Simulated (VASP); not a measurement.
Here is a VASP 6.6.1 calculation.

POSCAR

```
F
1.0
    2.6008784203     -1.4917119192     -0.0066657971
    2.6008784203      1.4917119192     -0.0066657971
   -2.0794375002      0.0000000000      6.7794622840
F
4
Direct
    0.5053995766      0.5053995766      0.4025797552
    0.0852977317      0.0852977317      0.0971240918
    0.4946004234      0.4946004234      0.5974202448
    0.9147022683      0.9147022683      0.9028759082
```

The input INCAR.step1:

```
SYSTEM = F
PREC     = Accurate       ! precision mode
ENCUT    = 520            ! plane-wave cutoff, eV
EDIFF    = 1E-5           ! SCF threshold, eV
ISMEAR   = 0              ! smearing method
SIGMA    = 0.01           ! smearing width, eV
LREAL    = .False.        ! projectors in reciprocal space
LASPH    = .True.         ! aspherical terms in the spheres
NELM     = 100            ! most SCF steps
ALGO     = Normal         ! electronic algorithm
ISIF     = 2              ! what is computed and relaxed
LWAVE    = .True.         ! write WAVECAR
NBANDS   = 22             ! bands
GGA      = PE             ! functional
```

The input INCAR.step2:

```
SYSTEM = F
PREC     = Accurate       ! precision mode
ENCUT    = 520            ! plane-wave cutoff, eV
EDIFF    = 1E-6           ! SCF threshold, eV
ISMEAR   = 0              ! smearing method
SIGMA    = 0.01           ! smearing width, eV
LREAL    = .False.        ! projectors in reciprocal space
LASPH    = .True.         ! aspherical terms in the spheres
NELM     = 100            ! most SCF steps
ALGO     = Normal         ! electronic algorithm
ISIF     = 2              ! what is computed and relaxed
LWAVE    = .False.        ! write WAVECAR
LCHARG   = .True.         ! write CHGCAR
GGA      = PE             ! functional
LHFCALC  = .True.         ! exact exchange
AEXX     = 1.0            ! exact-exchange fraction
HFSCREEN = 0.1            ! screening, 1/A
PRECFOCK = Normal       
LELF     = .True.         ! ELF
LVHAR    = .True.       
NBANDS   = 22             ! bands
ISTART   = 1            
ALDAC    = 1.0          
AGGAC    = 1.0
```

KPOINTS

```
Automatic mesh
0
Gamma
  4 4 2
  0 0 0
```

Potentials or basis: VASP PAW PBE potentials, release 64 (F).

The run is started by

```console
$ cat potpaw_PBE.64/F/POTCAR > POTCAR
$ cp INCAR.step1 INCAR
$ mpirun -np 1 vasp_std > vasp.out
$ cp INCAR.step2 INCAR
$ mpirun -np 1 vasp_std > vasp.out
```

Problem. Estimate the largest force.

Solution. 4.270 eV/Å.

Problem. Predict the pressure.

Solution. -10.9 GPa.

Forces on the atoms (eV/Å):
```
F   -1.359  0.000  3.991
F   -1.467  0.000 -4.011
F    1.359  0.000 -3.991
F    1.467  0.000  4.011
```

Caveat: the k points lie up to 0.61 Å⁻¹ apart; this functional lacks dispersion, which holds the molecules together, so the pressure and a relaxed volume are unreliable; the PAW data sets were made with another functional, which shifts forces and pressure a little.

Time and hardware: the VASP run behind this (4 atoms in its input) took 22 min on one MPI rank of Intel Xeon Platinum 8259CL (Skylake/Cascade Lake). The host was shared with other jobs, which can slow a run.
